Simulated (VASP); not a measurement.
# NaF (P6_3/mmc) in VASP: notebook

The runs below take NaF through relaxation of cell and atoms, single point, with PBE.

Program: VASP 6.6.1. These are calculated values, not measurements. Logs are shortened: lines on timing, memory, paths and dates and some standing lists are left out, and cuts for length are marked.

## 1. The cell of the first run

Symmetry: P6_3/mmc, No. 194, hexagonal system. The conventional cell has a = 3.323 Å, b = 3.323 Å, c = 10.853 Å, α = 90.00°, β = 90.00°, γ = 120.00°. Na (site symmetry -3m) has 6 F at 2.35 Å within 3.1 Å. Within 3.1 Å of Na (site symmetry -6m2) lie 6 F at 2.35 Å. F (site symmetry 3m) has 6 Na at 2.35 Å and 1 F at 2.71 Å within 3.1 Å.

## 2. Relaxation of cell and atoms, PBE

The input, INCAR:

```
SYSTEM = NaF
  ALGO = Normal
  EDIFF = 1E-6
  EDIFFG = -0.01
  ENCUT = 600
  GGA = PE
  IBRION = 2
  ISIF = 3
  ISMEAR = 0
  LASPH = .True.
  LCHARG = .False.
  LREAL = .False.
  LWAVE = .False.
  NELM = 80
  NSW = 65
  PREC = Accurate
  SIGMA = 0.02
```

The input, KPOINTS:

```
k-points
0
Gamma
  9 9 3
  0 0 0
```

The input, POSCAR:

```
NaF
1.0
    3.3230944552      0.0000000000      0.0000000000
   -1.6615472276      2.8778842174      0.0000000000
    0.0000000000      0.0000000000     10.8531223873
Na F
4 4
Direct
    0.0000000000      0.0000000000      0.0000000000
    0.3333333333      0.6666666667      0.2500000000
    0.0000000000      0.0000000000      0.5000000000
    0.6666666667      0.3333333333      0.7500000000
    0.6666666667      0.3333333333      0.1250000000
    0.6666666667      0.3333333333      0.3750000000
    0.3333333333      0.6666666667      0.6250000000
    0.3333333333      0.6666666667      0.8750000000
```

Potentials or basis: VASP PAW PBE potentials, release 64 (Na_pv, F).

The run is started by

```
$ cat potpaw_PBE.64/Na_pv/POTCAR potpaw_PBE.64/F/POTCAR > POTCAR
$ mpirun -np 1 vasp_std > vasp.out
```

OUTCAR:

```text
SYSTEM = NaF
   EDIFF = 1E-6
   EDIFFG = -0.01
   ENCUT = 600
   GGA = PE
   IBRION = 2
   ISIF = 3
   ISMEAR = 0
   LASPH = .True.
   LREAL = .False.
   NELM = 80
   NSW = 65
   PREC = Accurate

 ion  position               nearest neighbor table
   1  0.000  0.000  0.000-
   2  0.333  0.667  0.250-
   3  0.000  0.000  0.500-
   4  0.667  0.333  0.750-
   5  0.667  0.333  0.125-
   6  0.667  0.333  0.375-
   7  0.333  0.667  0.625-
   8  0.333  0.667  0.875-

  LATTYP: Found a hexagonal cell.
 ALAT       =     3.3230944552
 C/A-ratio  =     3.2659686728

  Lattice vectors:

 A1 = (   3.3230944552,   0.0000000000,   0.0000000000)
 A2 = (  -1.6615472276,   2.8778842174,   0.0000000000)
 A3 = (   0.0000000000,   0.0000000000,  10.8531223873)

Analysis of symmetry for initial positions (statically):
=====================================================================
 Subroutine PRICEL returns:
 Original cell was already a primitive cell.

 Routine SETGRP: Setting up the symmetry group for a
 hexagonal supercell.

 Subroutine GETGRP returns: Found 24 space group operations
 (whereof 12 operations were pure point group operations)
 out of a pool of 24 trial point group operations.

The static configuration has the point symmetry D_3d.
 The point group associated with its full space group is D_6h.

Analysis of symmetry for dynamics (positions and initial velocities):
=====================================================================
 Subroutine PRICEL returns:
 Original cell was already a primitive cell.

 Routine SETGRP: Setting up the symmetry group for a
 hexagonal supercell.

 Subroutine GETGRP returns: Found 24 space group operations
 (whereof 12 operations were pure point group operations)
 out of a pool of 24 trial point group operations.

The dynamic configuration has the point symmetry D_3d.
 The point group associated with its full space group is D_6h.

 Subroutine INISYM returns: Found 24 space group operations
 (whereof 12 operations are pure point group operations),
 and found     1 'primitive' translations

----------------------------------------------------------------------------------------

                                     Primitive cell

  volume of cell :     103.7936

[... 85 lines left out ...]
   dimension x,y,z NGXF=    56 NGYF=   56 NGZF=  180
   ions per type =               4   4
   NGX,Y,Z   is equivalent  to a cutoff of  14.01, 14.01, 13.79 a.u.
   NGXF,Y,Z  is equivalent  to a cutoff of  28.02, 28.02, 27.57 a.u.
 SYSTEM =  NaF
   PREC   = accura    normal or accurate (medium, high low for compatibility)
   ISTART =      0    job   : 0-new  1-cont  2-samecut
   ICHARG =      2    charge: 1-file 2-atom 10-const
   ISPIN  =      1    spin polarized calculation?
   LNONCOLLINEAR =      F non collinear calculations
   LSORBIT =      F    spin-orbit coupling
   LASPH  =      T    aspherical Exc in radial PAW
   ENCUT  =  600.0 eV  44.10 Ry    6.64 a.u.   6.64  6.64 21.68*2*pi/ulx,y,z
   NELM   =     80;   NELMIN=  2; NELMDL= -5     # of ELM steps
   EDIFF  = 0.1E-05   stopping-criterion for ELM
   LREAL  =      F    real-space projection
   EDIFFG = -.1E-01   stopping-criterion for IOM
   NSW    =     65    number of steps for IOM
   IBRION =      2    ionic relax: 0-MD 1-quasi-New 2-CG
   NFREE  =      1    steps in history (QN), initial steepest desc. (CG)
   ISIF   =      3    stress and relaxation
   ISYM   =      2    0-nonsym 1-usesym 2-fastsym
   POTIM  = 0.5000    time-step for ionic-motion
   TEBEG  =    0.0;   TEEND  =   0.0 temperature during run
   PSTRESS=    0.0 pullay stress
   NELECT =      56.0000    total number of electrons
   NUPDOWN=      -1.0000    fix difference up-down
   EMIN   =  10.00;   EMAX   =-10.00  energy-range for DOS
   EFERMI =   0.00;   METHOD = LEGACY
   ISMEAR =     0;   SIGMA  =   0.02  broadening in eV -4-tet -1-fermi 0-gaus
   EFERMI_NEDOS =   21; number of points for ismear=-14 and -15
   IALGO  =     38    algorithm
   IMIX   =      4    mixing-type and parameters
     AMIX     =   0.40;   BMIX     =  1.00
     AMIX_MAG =   1.60;   BMIX_MAG =  1.00
  volume/ion in A,a.u.               =      12.97        87.55
  Fermi-wavevector in a.u.,A,eV,Ry     =   1.332746  2.518524 24.166817  1.776211
  Thomas-Fermi vector in A             =   2.461657
   LORBIT       =      0    0 simple, 1 ext, 2 COOP (PROOUT), +10 PAW based schemes
   GGA     = PE    functional components
   LHFCALC =     F    Hartree Fock is set to
   AEXX    =    0.0000 exact exchange contribution
   IVDW    =     0    specifies the selected vdW correction
   LEPSILON=     F    determine dielectric tensor
   LRPA    =     F    only Hartree local field effects (RPA)
 conjugate gradient relaxation of ions
 non-spin polarized calculation
 Gauss-broadening in eV      SIGMA  =   0.02
  energy-cutoff  :      600.00
  volume of cell :      103.79
 maximum number of plane-waves:      3523
 NGX is ok and might be reduce to    28

--------------------------------------- Ionic step        1  -------------------------------------------

 number of electron      56.0000035 magnetization

 Free energy of the ion-electron system (eV)
  ---------------------------------------------------
  ext. energy  EPLUGINS =         0.00000000
  ---------------------------------------------------
  free energy    TOTEN  =       -33.99368263 eV

  energy without entropy =      -33.99368263  energy(sigma->0) =      -33.99368263

------------------------ aborting loop because EDIFF is reached ----------------------------------------

  FORCE on cell =-STRESS in cart. coord.  units (eV):
  Direction    XX          YY          ZZ          XY          YZ          ZX
  --------------------------------------------------------------------------------------
  -------------------------------------------------------------------------------------
  Total       -0.5965693     -0.5965693      1.9235881      0.0000000     -0.0000000      0.0000000
  in kB       -9.2087524     -9.2087524     29.6928552      0.0000000     -0.0000000      0.0000000
  external PRESSURE =       3.7584501 kB  Pullay stress =       0.0000000 kB
[... 281 lines left out ...]
--------------------------------------- Ionic step        8  -------------------------------------------

 number of electron      55.9999972 magnetization

 Free energy of the ion-electron system (eV)
  ---------------------------------------------------
  ext. energy  EPLUGINS =         0.00000000
  ---------------------------------------------------
  free energy    TOTEN  =       -34.05078595 eV

  energy without entropy =      -34.05078595  energy(sigma->0) =      -34.05078595

 E-fermi :  -1.9934     XC(G=0):  -8.9270

 val. band max:       -2.0933265190   @ k =   0.1111  -0.0000   0.0000
 cond. band min:       3.7204376851   @ k =   0.0000   0.0000   0.0000
 fundamental gap:      5.8137642041
 Fermi energy:        -1.9933749616

 k-point     1 :       0.0000    0.0000    0.0000
  band No.  band energies     occupation
      1     -22.0559      2.00000
      2     -21.9329      2.00000
      3     -21.7759      2.00000
      4     -21.5733      2.00000
      5     -21.5733      2.00000
      6     -21.5733      2.00000
[... 888 lines left out ...]
  FREE ENERGIE OF THE ION-ELECTRON SYSTEM (eV)
  ---------------------------------------------------
  free  energy   TOTEN  =       -34.0507859517 eV

  energy  without entropy=      -34.0507859517  energy(sigma->0) =      -34.05078595

 reached required accuracy - stopping structural energy minimisation
```

Wall time 3.3 min (1 thread of Intel Xeon 6975P-C (Granite Rapids), shared host); peak memory 0.29 GiB.

Results:

- Free energy: -34.0508 eV
- Relaxed volume: 13.02 Å³/atom
- Relaxed cell: a = 3.277 Å, b = 3.277 Å, c = 11.198 Å, α = 90.00°, β = 90.00°, γ = 120.00°
- Space group after relaxing (to 0.1 Å): P6_3/mmc (No. 194)
- Energy gained by relaxing: 7.1 meV/atom
- Ionic steps: 8
- Pressure after relaxing: 0.0 GPa
- Largest force after relaxing: 0.007 eV/Å
- Band gap on the k mesh: 5.81 eV

Forces in eV/Å, atoms in the order of the input:
```
Na   0.000  0.000  0.000
Na   0.000  0.000  0.000
Na   0.000  0.000  0.000
Na   0.000  0.000  0.000
F    0.000  0.000  0.007
F    0.000  0.000 -0.007
F    0.000  0.000  0.007
F    0.000  0.000 -0.007
```

Step by step:
| step | energy change (eV) | largest force (eV/Å) | pressure (GPa) | volume (Å³) |
| --- | --- | --- | --- | --- |
| 1 | 0.0000 | 0.3032 | 0.38 | 103.79 |
| 2 | -0.0352 | 0.1616 | 0.10 | 104.24 |
| 3 | -0.0552 | 0.0432 | -0.28 | 104.93 |
| 4 | -0.0552 | 0.0373 | -0.27 | 104.90 |
| 5 | -0.0564 | 0.0285 | -0.09 | 104.48 |
| 6 | -0.0569 | 0.0207 | 0.05 | 104.12 |
| 7 | -0.0569 | 0.0179 | 0.10 | 104.01 |
| 8 | -0.0571 | 0.0074 | 0.02 | 104.14 |

Final structure:
```
CELL_PARAMETERS angstrom
3.27691 0.00000 0.00000
-1.63846 2.83789 0.00000
0.00000 0.00000 11.19840
ATOMIC_POSITIONS crystal
Na 0.00000 0.00000 0.00000
Na 0.33333 0.66667 0.25000
Na 0.00000 0.00000 0.50000
Na 0.66667 0.33333 0.75000
F 0.66667 0.33333 0.12212
F 0.66667 0.33333 0.37788
F 0.33333 0.66667 0.62212
F 0.33333 0.66667 0.87788
```

A k mesh can miss the band edges.

(Continued in part 2 of 2.)
